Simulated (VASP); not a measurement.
# Fe3Co3H in VASP: single point with PBEsol

Aim: the single point of Fe3Co3H with PBEsol.

Program: VASP 6.6.1. These are calculated values, not measurements. Logs are shortened: lines on timing, memory, paths and dates and some standing lists are left out, and cuts for length are marked.

### Step 1. The cell of the first run

The cell holds a slab with vacuum, 7 atoms: a = 2.800 Å, b = 2.800 Å, c = 26.001 Å, α = 90.00°, β = 90.00°, γ = 90.00°.

### Step 2. Single point, PBEsol, collinear spin, ferromagnetic start

INCAR reads:

```
SYSTEM = Fe3Co3H
PREC = Accurate
ENCUT = 520
EDIFF = 1E-6
ISMEAR = 0
SIGMA = 0.1
LREAL = .FALSE.
LASPH = .TRUE.
NELM = 200
ALGO = Normal
ISIF = 2
LWAVE = .FALSE.
LCHARG = .TRUE.
ISPIN = 2
MAGMOM = 3.21 2.99 2.86 1.97 1.94 2.01 1
LORBIT = 11
LMAXMIX = 4
LDIPOL = .TRUE.
IDIPOL = 3
DIPOL = 0.5 0.5 0.488
GGA = PS
LELF = .TRUE.
LVHAR = .TRUE.
LVACPOTAV = .TRUE.
NBANDS = 39
GGA_COMPAT = .FALSE.
NELMDL = -8
```

KPOINTS reads:

```
regular mesh
0
G
  10 10 1
  0 0 0
```

POSCAR reads:

```
Fe3Co3H
1.0
    2.8004162579      0.0000000000      0.0000000000
    0.0000000000      2.8004162579      0.0000000000
    0.0000000000      0.0000000000     26.0010406447
Fe Co H
3 3 1
Direct
    0.5000000000      0.5000000000      0.3269099924
    0.5000000000      0.5000000000      0.4346139992
    0.5000000000      0.5000000000      0.5438155382
    0.0000000000      0.0000000000      0.3807619958
    0.0000000000      0.0000000000      0.4874511100
    0.0000000000      0.0000000000      0.5914735573
    0.0000000000      0.0000000000      0.6486911221
```

Potentials or basis: VASP PAW PBE potentials, release 64 (Fe, Co, H).

Run with:

```console
> cat potpaw_PBE.64/Fe/POTCAR potpaw_PBE.64/Co/POTCAR potpaw_PBE.64/H/POTCAR > POTCAR
> mpirun -np 1 vasp_std > vasp.out
```

OUTCAR:

```text
SYSTEM = Fe3Co3H
   PREC = Accurate
   ENCUT = 520
   EDIFF = 1E-6
   ISMEAR = 0
   LREAL = .FALSE.
   LASPH = .TRUE.
   NELM = 200
   ISIF = 2
   ISPIN = 2
   LORBIT = 11
   GGA = PS
   NELMDL = -8

 ion  position               nearest neighbor table
   1  0.500  0.500  0.327-   4 2.43   4 2.43   4 2.43   4 2.43   2 2.80
   2  0.500  0.500  0.435-   5 2.41   5 2.41   5 2.41   5 2.41   4 2.43   4 2.43   4 2.43   4 2.43
                             1 2.80   3 2.84
   3  0.500  0.500  0.544-   6 2.34   6 2.34   6 2.34   6 2.34   5 2.46   5 2.46   5 2.46   5 2.46
                             2 2.84
   4  0.000  0.000  0.381-   1 2.43   2 2.43   1 2.43   2 2.43   1 2.43   2 2.43   1 2.43   2 2.43
                             5 2.77
   5  0.000  0.000  0.487-   2 2.41   2 2.41   2 2.41   2 2.41   3 2.46   3 2.46   3 2.46   3 2.46
                             6 2.70   4 2.77
   6  0.000  0.000  0.591-   7 1.49   3 2.34   3 2.34   3 2.34   3 2.34   5 2.70
   7  0.000  0.000  0.649-   6 1.49

  LATTYP: Found a simple tetragonal cell.
 ALAT       =     2.8004162579
 C/A-ratio  =     9.2847056474

  Lattice vectors:

 A1 = (   2.8004162579,   0.0000000000,   0.0000000000)
 A2 = (   0.0000000000,   2.8004162579,   0.0000000000)
 A3 = (   0.0000000000,   0.0000000000,  26.0010406447)

Analysis of symmetry for initial positions (statically):
=====================================================================
 Subroutine PRICEL returns:
 Original cell was already a primitive cell.

 Routine SETGRP: Setting up the symmetry group for a
 simple tetragonal supercell.

 Subroutine GETGRP returns: Found  8 space group operations
 (whereof  8 operations were pure point group operations)
 out of a pool of 16 trial point group operations.

The static configuration has the point symmetry C_4v.

Analysis of symmetry for dynamics (positions and initial velocities):
=====================================================================
 Subroutine PRICEL returns:
 Original cell was already a primitive cell.

 Routine SETGRP: Setting up the symmetry group for a
 simple tetragonal supercell.

 Subroutine GETGRP returns: Found  8 space group operations
 (whereof  8 operations were pure point group operations)
 out of a pool of 16 trial point group operations.

The dynamic configuration has the point symmetry C_4v.

Analysis of structural, dynamic, and magnetic symmetry:
=====================================================================
 Subroutine PRICEL returns:
 Original cell was already a primitive cell.

 Routine SETGRP: Setting up the symmetry group for a
 simple tetragonal supercell.

 Subroutine GETGRP returns: Found  8 space group operations
 (whereof  8 operations were pure point group operations)
 out of a pool of 16 trial point group operations.

The overall configuration has the point symmetry C_4v.

 Subroutine INISYM returns: Found  8 space group operations
 (whereof  8 operations are pure point group operations),
 and found     1 'primitive' translations

----------------------------------------------------------------------------------------

                                     Primitive cell

  volume of cell :     203.9088

  direct lattice vectors                    reciprocal lattice vectors
     2.800416258  0.000000000  0.000000000     0.357089771  0.000000000  0.000000000
     0.000000000  2.800416258  0.000000000     0.000000000  0.357089771  0.000000000
     0.000000000  0.000000000 26.001040645     0.000000000  0.000000000  0.038459999

  length of vectors
     2.800416258  2.800416258 26.001040645     0.357089771  0.357089771  0.038459999

  position of ions in fractional coordinates (direct lattice)
     0.500000000  0.500000000  0.326909992
     0.500000000  0.500000000  0.434613999
     0.500000000  0.500000000  0.543815538
     0.000000000  0.000000000  0.380761996
     0.000000000  0.000000000  0.487451110
     0.000000000  0.000000000  0.591473557
     0.000000000  0.000000000  0.648691122

  ion indices of the primitive-cell ions
   primitive index   ion index
                 1           1
                 2           2
                 3           3
                 4           4
                 5           5
                 6           6
                 7           7

[... 56 lines left out ...]
   NGXF,Y,Z  is equivalent  to a cutoff of  28.50, 28.50, 25.06 a.u.
 SYSTEM =  Fe3Co3H
   PREC   = accura    normal or accurate (medium, high low for compatibility)
   ISTART =      0    job   : 0-new  1-cont  2-samecut
   ICHARG =      2    charge: 1-file 2-atom 10-const
   ISPIN  =      2    spin polarized calculation?
   LNONCOLLINEAR =      F non collinear calculations
   LSORBIT =      F    spin-orbit coupling
   LASPH  =      T    aspherical Exc in radial PAW
   ENCUT  =  520.0 eV  38.22 Ry    6.18 a.u.   5.21  5.21 48.34*2*pi/ulx,y,z
   NELM   =    200;   NELMIN=  2; NELMDL= -8     # of ELM steps
   EDIFF  = 0.1E-05   stopping-criterion for ELM
   LREAL  =      F    real-space projection
   EDIFFG = 0.1E-04   stopping-criterion for IOM
   NSW    =      0    number of steps for IOM
   IBRION =     -1    ionic relax: 0-MD 1-quasi-New 2-CG
   NFREE  =      0    steps in history (QN), initial steepest desc. (CG)
   ISIF   =      2    stress and relaxation
   ISYM   =      2    0-nonsym 1-usesym 2-fastsym
   POTIM  = 0.5000    time-step for ionic-motion
   TEBEG  =    0.0;   TEEND  =   0.0 temperature during run
   PSTRESS=    0.0 pullay stress
   NELECT =      52.0000    total number of electrons
   NUPDOWN=      -1.0000    fix difference up-down
   EMIN   =  10.00;   EMAX   =-10.00  energy-range for DOS
   EFERMI =   0.00;   METHOD = LEGACY
   ISMEAR =     0;   SIGMA  =   0.10  broadening in eV -4-tet -1-fermi 0-gaus
   EFERMI_NEDOS =   21; number of points for ismear=-14 and -15
   IALGO  =     38    algorithm
   IMIX   =      4    mixing-type and parameters
     AMIX     =   0.40;   BMIX     =  1.00
     AMIX_MAG =   1.60;   BMIX_MAG =  1.00
  volume/ion in A,a.u.               =      29.13       196.58
  Fermi-wavevector in a.u.,A,eV,Ry     =   1.038159  1.961837 14.664014  1.077775
  Thomas-Fermi vector in A             =   2.172631
   LORBIT       =     11    0 simple, 1 ext, 2 COOP (PROOUT), +10 PAW based schemes
   GGA     = PS    functional components
   LHFCALC =     F    Hartree Fock is set to
   AEXX    =    0.0000 exact exchange contribution
   IVDW    =     0    specifies the selected vdW correction
   LEPSILON=     F    determine dielectric tensor
   LRPA    =     F    only Hartree local field effects (RPA)
 spin polarized calculation
 Gauss-broadening in eV      SIGMA  =   0.10
  energy-cutoff  :      520.00
  volume of cell :      203.91
 maximum number of plane-waves:      5552
 NGX is ok and might be reduce to    24

 dipolmoment           0.000000      0.000000     -0.003469 electrons x Angstroem

 number of electron      52.0000000 magnetization      12.8031192

 dipolmoment           0.000000      0.000000      0.079918 electrons x Angstroem

 Free energy of the ion-electron system (eV)
  ---------------------------------------------------
  ext. energy  EPLUGINS =         0.00000000
  ---------------------------------------------------
  free energy    TOTEN  =       -50.37666820 eV

  energy without entropy =      -50.35091757  energy(sigma->0) =      -50.36379288

 E-fermi :  -0.5735     XC(G=0):  -5.3358

 val. band max:       -0.5762648289   @ k =   0.5000   0.1000   0.0000
 cond. band min:      -0.5600774325   @ k =   0.3000   0.2000   0.0000
 fundamental gap:      0.0161873964
 Fermi energy:        -0.5734954194

 spin component 1

 k-point     1 :       0.0000    0.0000    0.0000
  band No.  band energies     occupation
      1      -9.3833      1.00000
      2      -8.0991      1.00000
      3      -6.4985      1.00000
      4      -5.9091      1.00000
      5      -5.8844      1.00000
      6      -5.3938      1.00000
[... 850 lines left out ...]
     37       5.1544      0.00000
     38       6.1552      0.00000
 Fermi energy:        -0.5734954194

 spin component 2

 k-point     1 :       0.0000    0.0000    0.0000
  band No.  band energies     occupation
      1      -9.1372      1.00000
      2      -7.8428      1.00000
      3      -6.1270      1.00000
      4      -4.6523      1.00000
      5      -4.1034      1.00000
      6      -4.0779      1.00000
[... 850 lines left out ...]
     37       6.0804      0.00000
     38       7.5354      0.00000
 [bands above 38 left out]

------------------------ aborting loop because EDIFF is reached ----------------------------------------

  FORCE on cell =-STRESS in cart. coord.  units (eV):
  Direction    XX          YY          ZZ          XY          YZ          ZX
  --------------------------------------------------------------------------------------
  -------------------------------------------------------------------------------------
  Total       -3.7361677     -3.7361677     -0.3845186      0.0000000      0.0000000      0.0000000
  in kB      -29.3562808    -29.3562808     -3.0212874      0.0000000      0.0000000      0.0000000
  external PRESSURE =     -20.5779497 kB  Pullay stress =       0.0000000 kB

 VOLUME and BASIS-vectors are now :
 -----------------------------------------------------------------------------
  energy-cutoff  :      520.00
  volume of cell :      203.91
      direct lattice vectors                 reciprocal lattice vectors
     2.800416258  0.000000000  0.000000000     0.357089771  0.000000000  0.000000000
     0.000000000  2.800416258  0.000000000     0.000000000  0.357089771  0.000000000
     0.000000000  0.000000000 26.001040645     0.000000000  0.000000000  0.038459999

 POSITION                                       TOTAL-FORCE (eV/Angst)
 -----------------------------------------------------------------------------------
      1.40021      1.40021      8.50000         0.000000      0.000000      0.354957
      1.40021      1.40021     11.30042         0.000000      0.000000      0.117210
      1.40021      1.40021     14.13977         0.000000     -0.000000      0.075405
      0.00000      0.00000      9.90021         0.000000     -0.000000     -0.455083
      0.00000      0.00000     12.67424        -0.000000     -0.000000     -0.055419
      0.00000      0.00000     15.37893        -0.000000     -0.000000     -0.034870
      0.00000      0.00000     16.86664         0.000000     -0.000000     -0.002200
 -----------------------------------------------------------------------------------
    total drift:                                0.000000     -0.000000     -0.000576

  FREE ENERGIE OF THE ION-ELECTRON SYSTEM (eV)
  ---------------------------------------------------
  free  energy   TOTEN  =       -50.3766681990 eV

  energy  without entropy=      -50.3509175693  energy(sigma->0) =      -50.36379288

 vacuum level on the upper side and lower side of the slab         5.302         3.458

 total charge

# of ion       s       p       d       tot
------------------------------------------
    1        0.450   0.350   6.135   6.935
    2        0.499   0.569   6.199   7.268
    3        0.510   0.568   6.221   7.299
    4        0.502   0.539   7.270   8.311
    5        0.499   0.543   7.274   8.315
    6        0.519   0.473   7.321   8.313
    7        0.492   0.015   0.000   0.507
--------------------------------------------------
tot          3.471   3.057  40.420  46.948

 magnetization (x)

# of ion       s       p       d       tot
------------------------------------------
    1        0.018  -0.001   2.936   2.953
    2       -0.000  -0.040   2.749   2.709
    3       -0.004  -0.037   2.594   2.553
    4       -0.012  -0.046   1.776   1.717
    5       -0.014  -0.046   1.721   1.661
    6       -0.013  -0.040   1.191   1.138
    7       -0.051   0.001   0.000  -0.050
--------------------------------------------------
tot         -0.077  -0.208  12.967  12.682
```

It took 27 min on 1 thread of AMD EPYC 9755, shared host; peak memory 0.53 GiB.

What came out:

```
Free energy                                           : -50.3767 eV
Largest force                                         : 0.455 eV/Å
Net moment                                            : 12.80 μB per cell
Site moments                                          : Fe +2.95, +2.71, +2.55; Co +1.72, +1.66, +1.14; H -0.05 μB
Valence electrons inside the program's atomic spheres : Fe 6.93, 7.27, 7.30; Co 8.31; H 0.51
```

Forces in eV/Å, atoms in the order of the input:
```
Fe   0.000  0.000  0.355
Fe   0.000  0.000  0.117
Fe   0.000  0.000  0.075
Co   0.000  0.000 -0.455
Co   0.000  0.000 -0.055
Co   0.000  0.000 -0.035
H    0.000  0.000 -0.002
```

Levels at points of the mesh, in eV from the Fermi level:
Spin up:
```csv
k point,band 30,band 31,band 32,band 33,band 34,band 35
"(0.00, 0.00, 0.00)",-1.04,-0.92,-0.75,-0.75,-0.28,0.62
"(0.50, 0.00, 0.00)",-0.31,-0.27,-0.23,-0.04,-0.02,0.02
"(0.50, 0.50, 0.00)",-0.76,1.00,1.00,2.06,3.20,3.20
```
Spin down:
| k point | band 18 | band 19 | band 20 | band 21 | band 22 | band 23 |
| --- | --- | --- | --- | --- | --- | --- |
| (0.00, 0.00, 0.00) | -0.68 | -0.68 | -0.24 | 0.09 | 0.09 | 0.12 |
| (0.50, 0.00, 0.00) | -0.53 | -0.26 | 0.08 | 0.12 | 0.29 | 0.46 |
| (0.50, 0.50, 0.00) | 0.54 | 0.55 | 0.64 | 0.65 | 0.88 | 0.89 |

Caveat: the PAW data sets were made with another functional, which shifts forces and pressure a little.
